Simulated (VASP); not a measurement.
Wanted: the native input for a VASP 6.6.1 run.

```yaml
Task: single point
Functional: HSE06
Potentials_or_basis: VASP PAW PBE potentials, release 64 (C)
Cutoff: 520 eV
k_mesh: 8 × 8 × 8
Occupations: gaussian, width 0.01 eV
Spin: no spin polarisation
Dipole_correction: no
Grid_for_exact_exchange_PRECFOCK: Normal
Further_INCAR_settings: ALGO = Normal; EDIFF = 1e-06; NBANDS = 11
Share_of_exact_exchange: 0.25
Screening_parameter: 0.2079 1/Å
```

Crystal: C.

```
CELL_PARAMETERS angstrom
0.00000 1.79793 1.77638
1.79793 0.00000 1.77638
1.79793 1.79793 0.00000
ATOMIC_POSITIONS crystal
C 0.00000 0.00000 0.00000
C 0.25000 0.25000 0.25000
```

This cell differs from its parent crystal: epitaxial xy strain +1.0%.

The input as run:

POSCAR

```
C
1.0
    0.0000000000      1.7979253840      1.7763848549
    1.7979253840      0.0000000000      1.7763848549
    1.7979253840      1.7979253840      0.0000000000
C
2
Direct
    0.0000000000      0.0000000000      0.0000000000
    0.2500000000      0.2500000000      0.2500000000
```

INCAR.step1

```
PREC = Accurate
ENCUT = 520
EDIFF = 1E-5
ISMEAR = 0
SIGMA = 0.01
LREAL = F
LASPH = T
NELM = 100
ALGO = Normal
ISIF = 2
LWAVE = T
LCHARG = F
NBANDS = 11
GGA = PE
```

INCAR.step2

```
PREC = Accurate
ENCUT = 520
EDIFF = 1E-6
ISMEAR = 0
SIGMA = 0.01
LREAL = F
LASPH = T
NELM = 100
ALGO = Normal
ISIF = 2
LWAVE = F
LCHARG = F
GGA = PE
LHFCALC = T
HFSCREEN = 0.2079
PRECFOCK = Normal
NBANDS = 11
ISTART = 1
```

KPOINTS

```
regular mesh
0
Gamma
  8 8 8
```

Potentials or basis: VASP PAW PBE potentials, release 64 (C).

Run with:

```bash
$ cat potpaw_PBE.64/C/POTCAR > POTCAR
$ cp INCAR.step1 INCAR
$ mpirun -np 1 vasp_std > vasp.out
$ cp INCAR.step2 INCAR
$ mpirun -np 1 vasp_std > vasp.out
```

It gave:

```json
{
  "Pressure": "-12.7 GPa",
  "Band gap on the k mesh": "4.93 eV (least direct gap 6.71 eV)"
}
```

Caveat: the cell differs from its parent crystal (epitaxial xy strain +1.0%); the stress differs along the axes, from -17 to -5 GPa; the PAW data sets were made with another functional, which shifts forces and pressure a little.

Run time: 13 min on 1 thread of AMD EPYC 9R45 96-Core Processor (Zen 5), on a shared host, peak memory 0.19 GiB.
